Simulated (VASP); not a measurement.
# C in VASP: further runs

C is run at these levels: PBE+D3(BJ); tasks: relaxation of the atoms, single point.

All numbers are computed with VASP 6.6.1; they aren't measurements. Logs are shortened: lines on timing, memory, paths and dates and some standing lists are left out, and cuts for length are marked.

**1. The cell of the first run**

The cell holds a slab with vacuum, 4 atoms: a = 2.466 Å, b = 2.466 Å, c = 17.500 Å, α = 90.00°, β = 90.00°, γ = 120.00°.

**2. Relaxation of the atoms, PBE+D3(BJ) (layers slid over each other)**

INCAR reads:

```
SYSTEM = C
  ALGO = Normal
  DIPOL = 0.5 0.5 0.356
  EDIFF = 1E-6
  EDIFFG = -0.003
  ENCUT = 520
  GGA = PE
  IBRION = 2
  IDIPOL = 3
  ISIF = 2
  ISMEAR = 0
  IVDW = 12
  LASPH = .TRUE.
  LCHARG = .FALSE.
  LDIPOL = .TRUE.
  LREAL = .FALSE.
  LWAVE = .FALSE.
  NELM = 80
  NSW = 40
  PREC = Accurate
  SIGMA = 0.1
```

KPOINTS reads:

```
k-points
0
G
  15 15 1
  0 0 0
```

POSCAR reads:

```
C
1.0
    2.4657189589      0.0000000000      0.0000000000
   -1.2328594795      2.1353752570      0.0000000000
    0.0000000000      0.0000000000     17.5000000000
C
4
Selective dynamics
Direct
    0.3333333333      0.6666666667      0.2571429257  F F F
    0.6666666667      0.3333333333      0.2571426191  F F T
    0.5000000000      1.0000000000      0.4546391205  F F T
    0.8333333333      0.6666666667      0.4546391205  F F T
```

Potentials or basis: VASP PAW PBE potentials, release 64 (C).

Launch:

```sh
cat potpaw_PBE.64/C/POTCAR > POTCAR
mpirun -np 1 vasp_std > vasp.out
```

OUTCAR:

```text
SYSTEM = C
   EDIFF = 1E-6
   EDIFFG = -0.003
   ENCUT = 520
   GGA = PE
   IBRION = 2
   ISIF = 2
   ISMEAR = 0
   IVDW = 12
   LASPH = .TRUE.
   LREAL = .FALSE.
   NELM = 80
   NSW = 40
   PREC = Accurate
 IVDW          = 12

 ion  position               nearest neighbor table
   1  0.333  0.667  0.257-   2 1.42   2 1.42   2 1.42
   2  0.667  0.333  0.257-   1 1.42   1 1.42   1 1.42
   3  0.500  0.000  0.455-   4 1.42   4 1.42   4 1.42
   4  0.833  0.667  0.455-   3 1.42   3 1.42   3 1.42

  LATTYP: Found a hexagonal cell.
 ALAT       =     2.4657189589
 C/A-ratio  =     7.0973214270

  Lattice vectors:

 A1 = (   2.4657189589,   0.0000000000,   0.0000000000)
 A2 = (  -1.2328594795,   2.1353752570,   0.0000000000)
 A3 = (   0.0000000000,   0.0000000000,  17.5000000000)

Analysis of symmetry for initial positions (statically):
=====================================================================
 Subroutine PRICEL returns:
 Original cell was already a primitive cell.

 Routine SETGRP: Setting up the symmetry group for a
 hexagonal supercell.

 Subroutine GETGRP returns: Found  4 space group operations
 (whereof  2 operations were pure point group operations)
 out of a pool of 24 trial point group operations.

The static configuration has the point symmetry C_1h.
 The point group associated with its full space group is C_2h.

Analysis of symmetry for dynamics (positions and initial velocities):
=====================================================================
 Subroutine PRICEL returns:
 Original cell was already a primitive cell.

 Routine SETGRP: Setting up the symmetry group for a
 hexagonal supercell.

 Subroutine GETGRP returns: Found  4 space group operations
 (whereof  2 operations were pure point group operations)
 out of a pool of 24 trial point group operations.

The dynamic configuration has the point symmetry C_1h.
 The point group associated with its full space group is C_2h.

Analysis of constrained symmetry for selective dynamics:
=====================================================================
 Subroutine PRICEL returns:
 Original cell was already a primitive cell.

 Routine SETGRP: Setting up the symmetry group for a
 hexagonal supercell.

 Subroutine GETGRP returns: Found  2 space group operations
 (whereof  2 operations were pure point group operations)
 out of a pool of 24 trial point group operations.

The constrained configuration has the point symmetry C_1h.

 Subroutine INISYM returns: Found  2 space group operations
 (whereof  2 operations are pure point group operations),
 and found     1 'primitive' translations

----------------------------------------------------------------------------------------

                                     Primitive cell

  volume of cell :      92.1416

  direct lattice vectors                    reciprocal lattice vectors
     2.465718959  0.000000000  0.000000000     0.405561224  0.234150882  0.000000000
    -1.232859480  2.135375257  0.000000000     0.000000000  0.468301764  0.000000000
     0.000000000  0.000000000 17.500000000     0.000000000  0.000000000  0.057142857

  length of vectors
     2.465718959  2.465718959 17.500000000     0.468301764  0.468301764  0.057142857

  position of ions in fractional coordinates (direct lattice)
     0.333333333  0.666666667  0.257142926
     0.666666667  0.333333333  0.257142619
     0.500000000  0.000000000  0.454639120
     0.833333333  0.666666667  0.454639120

  ion indices of the primitive-cell ions
   primitive index   ion index
                 1           1
                 2           2
                 3           3
                 4           4

----------------------------------------------------------------------------------------

 KPOINTS: k-points

Automatic generation of k-mesh.
 Grid dimensions read from file:
 generate k-points for:   15   15    1

 Generating k-lattice:

  Cartesian coordinates                     Fractional coordinates (reciprocal lattice)
     0.027037415  0.015610059  0.000000000     0.066666667  0.000000000  0.000000000
     0.000000000  0.031220118  0.000000000     0.000000000  0.066666667  0.000000000
     0.000000000  0.000000000  0.057142857     0.000000000  0.000000000  1.000000000

  Length of vectors
     0.031220118  0.031220118  0.057142857

  Shift w.r.t. Gamma in fractional coordinates (k-lattice)
     0.000000000  0.000000000  0.000000000

 Subroutine IBZKPT returns following result:
 ===========================================

 Found     64 irreducible k-points:

 Following reciprocal coordinates:
            Coordinates               Weight
  0.000000  0.000000  0.000000      1.000000
  0.066667  0.000000  0.000000      4.000000
  0.000000  0.066667  0.000000      2.000000
  0.133333 -0.000000  0.000000      4.000000
  0.000000  0.133333  0.000000      2.000000
  0.200000 -0.000000  0.000000      4.000000
[... 16 lines left out ...]
 -0.266667  0.200000  0.000000      4.000000
  0.266667  0.066667  0.000000      4.000000
 [... further k-points ...]
   k-points           NKPTS =     64   k-points in BZ     NKDIM =     64   number of bands    NBANDS=     12
   number of dos      NEDOS =    301   number of ions     NIONS =      4
   total plane-waves  NPLWV =  45360
   dimension x,y,z NGX =    18 NGY =   18 NGZ =  140
   dimension x,y,z NGXF=    36 NGYF=   36 NGZF=  280
   ions per type =               4
   NGX,Y,Z   is equivalent  to a cutoff of  12.14, 12.14, 13.30 a.u.
   NGXF,Y,Z  is equivalent  to a cutoff of  24.27, 24.27, 26.60 a.u.
 SYSTEM =  C
   PREC   = accura    normal or accurate (medium, high low for compatibility)
   ISTART =      0    job   : 0-new  1-cont  2-samecut
   ICHARG =      2    charge: 1-file 2-atom 10-const
   ISPIN  =      1    spin polarized calculation?
   LNONCOLLINEAR =      F non collinear calculations
   LSORBIT =      F    spin-orbit coupling
   LASPH  =      T    aspherical Exc in radial PAW
   ENCUT  =  520.0 eV  38.22 Ry    6.18 a.u.   4.58  4.58 32.54*2*pi/ulx,y,z
   NELM   =     80;   NELMIN=  2; NELMDL= -5     # of ELM steps
   EDIFF  = 0.1E-05   stopping-criterion for ELM
   LREAL  =      F    real-space projection
   EDIFFG = -.3E-02   stopping-criterion for IOM
   NSW    =     40    number of steps for IOM
   IBRION =      2    ionic relax: 0-MD 1-quasi-New 2-CG
   NFREE  =      1    steps in history (QN), initial steepest desc. (CG)
   ISIF   =      2    stress and relaxation
   ISYM   =      2    0-nonsym 1-usesym 2-fastsym
   POTIM  = 0.5000    time-step for ionic-motion
   TEBEG  =    0.0;   TEEND  =   0.0 temperature during run
   PSTRESS=    0.0 pullay stress
   NELECT =      16.0000    total number of electrons
   NUPDOWN=      -1.0000    fix difference up-down
   EMIN   =  10.00;   EMAX   =-10.00  energy-range for DOS
   EFERMI =   0.00;   METHOD = LEGACY
   ISMEAR =     0;   SIGMA  =   0.10  broadening in eV -4-tet -1-fermi 0-gaus
   EFERMI_NEDOS =   21; number of points for ismear=-14 and -15
   IALGO  =     38    algorithm
   IMIX   =      4    mixing-type and parameters
     AMIX     =   0.40;   BMIX     =  1.00
     AMIX_MAG =   1.60;   BMIX_MAG =  1.00
  volume/ion in A,a.u.               =      23.04       155.45
  Fermi-wavevector in a.u.,A,eV,Ry     =   0.913334  1.725951 11.349690  0.834179
  Thomas-Fermi vector in A             =   2.037833
   LORBIT       =      0    0 simple, 1 ext, 2 COOP (PROOUT), +10 PAW based schemes
   GGA     = PE    functional components
   LHFCALC =     F    Hartree Fock is set to
   AEXX    =    0.0000 exact exchange contribution
   IVDW    =    12    specifies the selected vdW correction
   LEPSILON=     F    determine dielectric tensor
   LRPA    =     F    only Hartree local field effects (RPA)
 conjugate gradient relaxation of ions
 non-spin polarized calculation
 Gauss-broadening in eV      SIGMA  =   0.10
  energy-cutoff  :      520.00
  volume of cell :       92.14
 maximum number of plane-waves:      2521
   NGX =  9   NGY =  9   NGZ = 65

--------------------------------------- Ionic step        1  -------------------------------------------

 number of electron      15.9999996 magnetization

 Free energy of the ion-electron system (eV)
  ---------------------------------------------------
  ext. energy  EPLUGINS =         0.00000000
  ---------------------------------------------------
  free energy    TOTEN  =       -36.87609844 eV

  energy without entropy =      -36.87606773  energy(sigma->0) =      -36.87608308

------------------------ aborting loop because EDIFF is reached ----------------------------------------

 Edisp (eV)   -0.46979

 E8    (eV) :    -0.1400
[... 111 lines left out ...]
  FREE ENERGIE OF THE ION-ELECTRON SYSTEM (eV)
  ---------------------------------------------------
  free  energy   TOTEN  =       -37.3458934672 eV

  energy  without entropy=      -37.3458625573  energy(sigma->0) =      -37.34587801

 dipolmoment           0.000000      0.000000     -0.000024 electrons x Angstroem

[... ionic steps 4 to 16 ...]

--------------------------------------- Ionic step       17  -------------------------------------------

 number of electron      15.9999996 magnetization

------------------------ aborting loop because EDIFF is reached ----------------------------------------
[... 79 lines left out ...]
--------------------------------------- Ionic step       19  -------------------------------------------

 number of electron      15.9999996 magnetization

 dipolmoment           0.000000      0.000000      0.000013 electrons x Angstroem

 Free energy of the ion-electron system (eV)
  ---------------------------------------------------
  ext. energy  EPLUGINS =         0.00000000
  ---------------------------------------------------
  free energy    TOTEN  =       -36.87792602 eV

  energy without entropy =      -36.87788738  energy(sigma->0) =      -36.87790670

 E-fermi :  -0.8308     XC(G=0):  -4.4655

 val. band max:       -1.0117760310   @ k =   0.3333   0.3333   0.0000
 cond. band min:      -0.6499842663   @ k =   0.3333   0.3333   0.0000
 fundamental gap:      0.3617917647
 Fermi energy:        -0.8307954676

 k-point     1 :       0.0000    0.0000    0.0000
  band No.  band energies     occupation
      1     -20.4038      2.00000
      2     -20.2895      2.00000
      3      -8.8440      2.00000
      4      -8.0281      2.00000
      5      -3.8672      2.00000
      6      -3.8649      2.00000
      7      -3.8628      2.00000
      8      -3.8608      2.00000
      9       2.5487      0.00000
     10       3.0157      0.00000
     11       3.9080      0.00000
     12       5.6790      0.00000
[... 331 lines left out ...]
 k-point    24 :       0.2667    0.0667    0.0000
  band No.  band energies     occupation
      1     -18.2179      2.00000
      2     -18.1188      2.00000
      3      -9.5797      2.00000
      4      -9.5350      2.00000
      5      -6.6753      2.00000
      6      -6.6620      2.00000
      7      -6.2620      2.00000
      8      -5.5276      2.00000
      9       4.7301      0.00000
     10       5.1138      0.00000
     11       5.5093      0.00000
     12       6.0225      0.00000

 [... further k-points ...]

------------------------ aborting loop because EDIFF is reached ----------------------------------------

 vacuum level on the upper side and lower side of the slab       (xc-potential included)        -0.131        -0.115

 Edisp (eV)   -0.46803

 E8    (eV) :    -0.1394

  FORCE on cell =-STRESS in cart. coord.  units (eV):
  Direction    XX          YY          ZZ          XY          YZ          ZX
  --------------------------------------------------------------------------------------
  -------------------------------------------------------------------------------------
  Total       0.09590     0.11662    -0.02221    -0.00000     0.05557    -0.00000
  in kB       1.66757     2.02782    -0.38614    -0.00000     0.96626    -0.00000
  external pressure =        1.10 kB  Pullay stress =        0.00 kB
[... 19 lines left out ...]
  FREE ENERGIE OF THE ION-ELECTRON SYSTEM (eV)
  ---------------------------------------------------
  free  energy   TOTEN  =       -37.3459608021 eV

  energy  without entropy=      -37.3459221577  energy(sigma->0) =      -37.34594148

 reached required accuracy - stopping structural energy minimisation

 vacuum level on the upper side and lower side of the slab         3.310         3.328
```

It took 9.9 min on 1 thread of Intel Xeon (Emerald Rapids), shared host; peak memory 0.23 GiB.

Results:

| Property | Result |
| --- | --- |
| Free energy | -37.3460 eV |
| Energy gained by relaxing | 0.0 meV/atom |
| Ionic steps | 19 |
| Dispersion energy per atom | -0.117 eV |

Final structure:
```
C
1.0
     2.46572    0.00000    0.00000
    -1.23286    2.13538    0.00000
     0.00000    0.00000   17.50000
C
4
Cartesian
  0.0000 1.4236 4.5000
  1.2329 0.7118 4.5002
  1.2329 0.0000 7.9752
  1.2329 1.4236 7.9752
```

Caveat: the cell differs from its parent crystal (layers slid over each other).

**3. Single point, PBE+D3(BJ)**

INCAR reads:

```
PREC = Accurate
ENCUT = 520
EDIFF = 1E-6
ISMEAR = -1
SIGMA = 0.1
LREAL = False
LASPH = True
NELM = 120
ALGO = Normal
ISIF = 2
LWAVE = False
LCHARG = False
LDIPOL = True
IDIPOL = 3
DIPOL = 0.5 0.5 0.356
GGA = PE
IVDW = 12
NBANDS = 16
GGA_COMPAT = False
NELMDL = -8
```

KPOINTS reads:

```
Automatic mesh
0
Gamma
  15 15 1
```

POSCAR reads:

```
C
1.0
    2.4657189596      0.0000000000      0.0000000000
   -1.2328594798      2.1353752576      0.0000000000
    0.0000000000      0.0000000000     17.5000000000
C
4
Direct
    0.3333333333      0.6666666666      0.2571429258
    0.6666666667      0.3333333333      0.2571426180
    0.3333333333      1.0000000000      0.4546391115
    0.6666666667      0.6666666667      0.4546391115
```

Potentials or basis: VASP PAW PBE potentials, release 64 (C).

Launch:

```sh
cat potpaw_PBE.64/C/POTCAR > POTCAR
mpirun -np 1 vasp_std > vasp.out
```

Wall time 2.4 min (1 thread of Intel Xeon 8481C, shared host); peak memory 0.24 GiB.

Results (log left out):

```
Free energy                : -37.3484 eV
Largest force              : 0.008 eV/Å
Dispersion energy per atom : -0.117 eV
```

Forces on the atoms (eV/Å):
```
C    0.004 -0.007 -0.001
C    0.004 -0.007 -0.001
C   -0.004  0.007  0.001
C   -0.004  0.007  0.001
```
